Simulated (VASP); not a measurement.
# Zn2O (Fd-3m) in VASP: single point with PBE

Aim: the single point of Zn2O with PBE.

Program: VASP 6.6.1. These are calculated values, not measurements. Logs are shortened: lines on timing, memory, paths and dates and some standing lists are left out, and cuts for length are marked.

## (1) The cell of the first run

Symmetry: Fd-3m, No. 227, cubic system. The conventional cell has a = 6.805 Å, b = 6.805 Å, c = 6.805 Å, α = 90.00°, β = 90.00°, γ = 90.00°. Within 3.2 Å of Zn (site symmetry -3m) lie 6 Zn at 2.41 Å and 6 O at 2.82 Å. Within 3.7 Å of O (site symmetry -43m) lie 12 Zn at 2.82 Å and 4 O at 2.95 Å.

The cell was generated, and may not be a known phase.

## (2) Single point, PBE

The input, INCAR:

```
SYSTEM = Zn2O
PREC = Accurate
ENCUT = 600
EDIFF = 1E-6
ISMEAR = 0
SIGMA = 0.2
LREAL = .FALSE.
LASPH = .TRUE.
NELM = 120
ALGO = Normal
ISIF = 2
LWAVE = .FALSE.
LCHARG = .FALSE.
GGA = PE
NBANDS = 39
GGA_COMPAT = .FALSE.
```

The input, KPOINTS:

```
Automatic mesh
0
G
  4 4 4
  0 0 0
```

The input, POSCAR:

```
Zn2O
1.0
    0.0000000000      3.4022537373      3.4022537373
    3.4022537373      0.0000000000      3.4022537373
    3.4022537373      3.4022537373      0.0000000000
Zn O
4 2
Direct
    0.1250000000      0.1250000000      0.1250000000
    0.6250000000      0.1250000000      0.1250000000
    0.1250000000      0.1250000000      0.6250000000
    0.1250000000      0.6250000000      0.1250000000
    0.5000000000      0.5000000000      0.5000000000
    0.7500000000      0.7500000000      0.7500000000
```

Potentials or basis: VASP PAW PBE potentials, release 64 (Zn, O).

Launch:

```sh
$ cat potpaw_PBE.64/Zn/POTCAR potpaw_PBE.64/O/POTCAR > POTCAR
$ mpirun -np 1 vasp_std > vasp.out
```

OUTCAR:

```text
SYSTEM = Zn2O
   PREC = Accurate
   ENCUT = 600
   EDIFF = 1E-6
   ISMEAR = 0
   LREAL = .FALSE.
   LASPH = .TRUE.
   NELM = 120
   ISIF = 2
   GGA = PE

 ion  position               nearest neighbor table
   1  0.125  0.125  0.125-   2 2.41   3 2.41   4 2.41   3 2.41   4 2.41   2 2.41
   2  0.625  0.125  0.125-   1 2.41   3 2.41   4 2.41   1 2.41   3 2.41   4 2.41
   3  0.125  0.125  0.625-   1 2.41   1 2.41   2 2.41   4 2.41   4 2.41   2 2.41
   4  0.125  0.625  0.125-   1 2.41   3 2.41   1 2.41   2 2.41   3 2.41   2 2.41
   5  0.500  0.500  0.500-
   6  0.750  0.750  0.750-

  LATTYP: Found a face centered cubic cell.
 ALAT       =     6.8045074746

  Lattice vectors:

 A1 = (   0.0000000000,   3.4022537373,   3.4022537373)
 A2 = (   3.4022537373,   0.0000000000,   3.4022537373)
 A3 = (   3.4022537373,   3.4022537373,   0.0000000000)

Analysis of symmetry for initial positions (statically):
=====================================================================
 Subroutine PRICEL returns:
 Original cell was already a primitive cell.

 Routine SETGRP: Setting up the symmetry group for a
 face centered cubic supercell.

 Subroutine GETGRP returns: Found 48 space group operations
 (whereof 24 operations were pure point group operations)
 out of a pool of 48 trial point group operations.

The static configuration has the point symmetry T_d .
 The point group associated with its full space group is O_h .

Analysis of symmetry for dynamics (positions and initial velocities):
=====================================================================
 Subroutine PRICEL returns:
 Original cell was already a primitive cell.

 Routine SETGRP: Setting up the symmetry group for a
 face centered cubic supercell.

 Subroutine GETGRP returns: Found 48 space group operations
 (whereof 24 operations were pure point group operations)
 out of a pool of 48 trial point group operations.

The dynamic configuration has the point symmetry T_d .
 The point group associated with its full space group is O_h .

 Subroutine INISYM returns: Found 48 space group operations
 (whereof 24 operations are pure point group operations),
 and found     1 'primitive' translations

----------------------------------------------------------------------------------------

                                     Primitive cell

  volume of cell :      78.7644

[... 80 lines left out ...]
   LREAL  =      F    real-space projection
   EDIFFG = 0.1E-04   stopping-criterion for IOM
   NSW    =      0    number of steps for IOM
   IBRION =     -1    ionic relax: 0-MD 1-quasi-New 2-CG
   NFREE  =      0    steps in history (QN), initial steepest desc. (CG)
   ISIF   =      2    stress and relaxation
   ISYM   =      2    0-nonsym 1-usesym 2-fastsym
   POTIM  = 0.5000    time-step for ionic-motion
   TEBEG  =    0.0;   TEEND  =   0.0 temperature during run
   PSTRESS=    0.0 pullay stress
   NELECT =      60.0000    total number of electrons
   NUPDOWN=      -1.0000    fix difference up-down
   EMIN   =  10.00;   EMAX   =-10.00  energy-range for DOS
   EFERMI =   0.00;   METHOD = LEGACY
   ISMEAR =     0;   SIGMA  =   0.20  broadening in eV -4-tet -1-fermi 0-gaus
   EFERMI_NEDOS =   21; number of points for ismear=-14 and -15
   IALGO  =     38    algorithm
   IMIX   =      4    mixing-type and parameters
     AMIX     =   0.40;   BMIX     =  1.00
     AMIX_MAG =   1.60;   BMIX_MAG =  1.00
  volume/ion in A,a.u.               =      13.13        88.59
  Fermi-wavevector in a.u.,A,eV,Ry     =   1.495140  2.825405 30.415060  2.235444
  Thomas-Fermi vector in A             =   2.607323
   LORBIT       =      0    0 simple, 1 ext, 2 COOP (PROOUT), +10 PAW based schemes
   GGA     = PE    functional components
   LHFCALC =     F    Hartree Fock is set to
   AEXX    =    0.0000 exact exchange contribution
   IVDW    =     0    specifies the selected vdW correction
   LEPSILON=     F    determine dielectric tensor
   LRPA    =     F    only Hartree local field effects (RPA)
 non-spin polarized calculation
 Gauss-broadening in eV      SIGMA  =   0.20
  energy-cutoff  :      600.00
  volume of cell :       78.76
 maximum number of plane-waves:      2685
 NGX is ok and might be reduce to    40

 number of electron      60.0000027 magnetization

 Free energy of the ion-electron system (eV)
  ---------------------------------------------------
  ext. energy  EPLUGINS =         0.00000000
  ---------------------------------------------------
  free energy    TOTEN  =       -12.92738880 eV

  energy without entropy =      -12.92730306  energy(sigma->0) =      -12.92734593

 E-fermi :   2.1797     XC(G=0): -11.3073

 val. band max:        1.6644731311   @ k =  -0.2500   0.5000   0.2500
 cond. band min:       2.6801213986   @ k =  -0.2500   0.2500   0.0000
 fundamental gap:      1.0156482675
 Fermi energy:         2.1796762557

 k-point     1 :       0.0000    0.0000    0.0000
  band No.  band energies     occupation
      1     -14.4829      2.00000
      2     -13.5263      2.00000
      3      -8.2475      2.00000
      4      -6.7001      2.00000
      5      -6.7001      2.00000
      6      -6.7001      2.00000
[... 325 lines left out ...]
     38      10.9752      0.00000
     39      12.9938      0.00000

------------------------ aborting loop because EDIFF is reached ----------------------------------------

  FORCE on cell =-STRESS in cart. coord.  units (eV):
  Direction    XX          YY          ZZ          XY          YZ          ZX
  --------------------------------------------------------------------------------------
  -------------------------------------------------------------------------------------
  Total        0.4655353      0.4655353      0.4655353      0.0000000      0.0000000      0.0000000
  in kB        9.4696317      9.4696317      9.4696317      0.0000000      0.0000000      0.0000000
  external PRESSURE =       9.4696317 kB  Pullay stress =       0.0000000 kB

 VOLUME and BASIS-vectors are now :
 -----------------------------------------------------------------------------
  energy-cutoff  :      600.00
  volume of cell :       78.76
      direct lattice vectors                 reciprocal lattice vectors
     0.000000000  3.402253737  3.402253737    -0.146961408  0.146961408  0.146961408
     3.402253737  0.000000000  3.402253737     0.146961408 -0.146961408  0.146961408
     3.402253737  3.402253737  0.000000000     0.146961408  0.146961408 -0.146961408

 POSITION                                       TOTAL-FORCE (eV/Angst)
 -----------------------------------------------------------------------------------
      0.85056      0.85056      0.85056         0.000000     -0.000000      0.000000
      0.85056      2.55169      2.55169         0.000000      0.000000      0.000000
      2.55169      2.55169      0.85056         0.000000      0.000000     -0.000000
      2.55169      0.85056      2.55169         0.000000      0.000000     -0.000000
      3.40225      3.40225      3.40225         0.000000      0.000000     -0.000000
      5.10338      5.10338      5.10338        -0.000000     -0.000000      0.000000
 -----------------------------------------------------------------------------------
    total drift:                                0.000000     -0.000000      0.000000

  FREE ENERGIE OF THE ION-ELECTRON SYSTEM (eV)
  ---------------------------------------------------
  free  energy   TOTEN  =       -12.9273887960 eV

  energy  without entropy=      -12.9273030634  energy(sigma->0) =      -12.92734593
```

OSZICAR:

```text
N       E                     dE             d eps       ncg     rms          rms(c)
DAV:   1     0.543255952989E+03    0.54326E+03   -0.31315E+04   624   0.256E+03
DAV:   2     0.562695558245E+02   -0.48699E+03   -0.46155E+03   639   0.521E+02
DAV:   3    -0.161600414591E+02   -0.72430E+02   -0.69512E+02   716   0.171E+02
DAV:   4    -0.191340043643E+02   -0.29740E+01   -0.29697E+01   645   0.354E+01
DAV:   5    -0.191545746892E+02   -0.20570E-01   -0.20568E-01   708   0.278E+00    0.145E+01
DAV:   6    -0.153324538361E+02    0.38221E+01   -0.48600E+01   894   0.100E+02    0.163E+01
DAV:   7    -0.131171284838E+02    0.22153E+01   -0.17053E+01   761   0.221E+01    0.441E+00
DAV:   8    -0.129441205479E+02    0.17301E+00   -0.12443E+00   645   0.590E+00    0.207E+00
DAV:   9    -0.129304709292E+02    0.13650E-01   -0.10360E-01   659   0.224E+00    0.418E-01
DAV:  10    -0.129276043103E+02    0.28666E-02   -0.16059E-02   735   0.665E-01    0.192E-01
DAV:  11    -0.129276459902E+02   -0.41680E-04   -0.29511E-03   653   0.245E-01    0.119E-01
DAV:  12    -0.129274056850E+02    0.24031E-03   -0.88343E-04   738   0.181E-01    0.302E-02
DAV:  13    -0.129274013140E+02    0.43710E-05   -0.39869E-05   659   0.300E-02    0.171E-02
DAV:  14    -0.129273912124E+02    0.10102E-04   -0.18344E-05   665   0.229E-02    0.115E-02
DAV:  15    -0.129273886388E+02    0.25736E-05   -0.12580E-05   619   0.156E-02    0.171E-03
DAV:  16    -0.129273887960E+02   -0.15724E-06   -0.67298E-07   354   0.473E-03
   1 F= -.12927389E+02 E0= -.12927346E+02  d E =-.857326E-04
```

stdout:

```text
POSCAR found type information on POSCAR ZnO
 POSCAR found :  2 types and       6 ions
 scaLAPACK will be used
 LDA part: xc-table for (Slater+PW92), standard interpolation
 POSCAR, INCAR and KPOINTS ok, starting setup
 FFT: planning ... GRIDC
 FFT: planning ... GRID_SOFT
 FFT: planning ... GRID
 WAVECAR not read
 entering main loop
```

Run time: 33 s. Hardware: 1 thread of Intel Xeon 8481C, shared host; peak memory 0.24 GiB.

What came out:

```yaml
Free_energy: -12.9274 eV
Pressure: 0.9 GPa
Band_gap_on_the_k_mesh: 1.02 eV (least direct gap 1.09 eV)
```

Levels at points of the mesh, in eV from the valence-band top:
```csv
k point,band 27,band 28,band 29,band 30,band 31,band 32,band 33,band 34
"(0.00, 0.00, 0.00)",-1.82,-1.40,-1.40,-1.40,3.43,3.43,3.43,3.86
"(0.50, 0.00, 0.00)",-1.26,-1.02,-1.02,-0.08,1.72,2.06,2.06,4.62
"(0.50, 0.50, 0.00)",-0.49,-0.49,-0.20,-0.20,2.51,2.51,2.92,2.92
```
